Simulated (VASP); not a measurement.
Write the native input for VASP 6.6.1 that does the following.

```yaml
Task: single point
Functional: PBE
Potentials_or_basis: VASP PAW PBE potentials, release 64 (Ta_pv)
Cutoff: 520 eV
k_mesh: 20 × 20 × 1
Occupations: gaussian, width 0.1 eV
Spin: no spin polarisation
Dipole_correction: yes
Further_INCAR_settings: ALGO = Normal; EDIFF = 1e-06; NBANDS = 18
```

The structure of Ta lies in POSCAR:

```
Ta
1.0
    2.7146649829      0.0000000000      0.0000000000
    0.0000000000      2.7146649829      0.0000000000
    0.0000000000      0.0000000000     29.0389898382
Ta
2
Direct
    0.5000000000      0.5000000000      0.3206844365
    0.5000000000      0.5000000000      0.2302989169
```

The cell was generated, and may not be a known phase.

The input as run:

INCAR

```
PREC = Accurate ; ENCUT = 520
EDIFF = 1E-6 ; ISMEAR = 0
SIGMA = 0.1 ; LREAL = F
LASPH = T ; NELM = 80
ALGO = Normal ; ISIF = 2
LWAVE = F ; LCHARG = F
LDIPOL = T ; IDIPOL = 3
DIPOL = 0.5 0.5 0.275 ; GGA = PE
NBANDS = 18
```

KPOINTS

```
Automatic mesh
0
Gamma
  20 20 1
```

Potentials or basis: VASP PAW PBE potentials, release 64 (Ta_pv).

The run is started by

```bash
$ cat potpaw_PBE.64/Ta_pv/POTCAR > POTCAR
$ mpirun -np 1 vasp_std > vasp.out
```

It gave:

```yaml
Largest_force: 0.006 eV/Å
Band_gap_on_the_k_mesh: zero (bands 11 and 12 overlap by 1.22 eV)
```

Caveat: spin-orbit coupling is left out, which moves the levels of the heavy elements.

Wall time 3.2 min on 1 thread of Intel(R) Xeon(R) Platinum 8488C (Sapphire Rapids), with other jobs on the host, peak memory 0.42 GiB.
